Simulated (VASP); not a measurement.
Input of a VASP 6.6.1 run:

File INCAR:

```
SYSTEM = DyBe
ALGO = Normal ; EDIFF = 1E-7
EDIFFG = -0.08 ; ENCUT = 600
GGA = PE ; GGA_COMPAT = .False.
IBRION = 2 ; ISIF = 3
ISMEAR = 0 ; LASPH = .True.
LCHARG = .False. ; LMAXMIX = 6
LREAL = .False. ; LWAVE = .False.
NELM = 200 ; NELMIN = 4
NSW = 36 ; PREC = Accurate
SIGMA = 0.2
```

Contents of KPOINTS:

```
k-points
0
Gamma
  7 7 5
  0 0 0
```

The input POSCAR:

```
DyBe
1.0
    2.9274309100      0.0000000000      0.0000000000
    0.0000000000      2.9274309100      0.0000000000
    0.0000000000      0.0000000000      4.1397779700
Dy Be
1 1
Direct
    0.0000000000      0.0000000000      0.0000000000
    0.5000000000      0.5000000000      0.5000000000
```

Potentials or basis: VASP PAW PBE potentials, release 64 (Dy, Be).

Launch:

```bash
$ cat potpaw_PBE.64/Dy/POTCAR potpaw_PBE.64/Be/POTCAR > POTCAR
$ mpirun -np 1 vasp_std > vasp.out
```

(1) Predict the space group after relaxing (to 0.1 Å).

(2) What does it give for the relaxed cell?

(3) Estimate the band gap on the k mesh.

Results:

(1) Pm-3m (No. 221).

(2) a = 3.409 Å, b = 3.409 Å, c = 3.319 Å, α = 90.00°, β = 90.00°, γ = 90.00°.

(3) zero (bands 11 and 12 overlap by 0.09 eV).

Caveat: a cell axis changed by over 15 % at a fixed basis, so the end point is rough; spin-orbit coupling is left out, which moves the levels of the heavy elements; semilocal functionals describe open f shells poorly, which spoils levels, moments and volumes.

The PBE cell relaxation behind this (2 atoms in its input) took 8.2 min of wall time on one MPI rank of Intel Xeon 8481C. The host was shared with other jobs, which can slow a run.
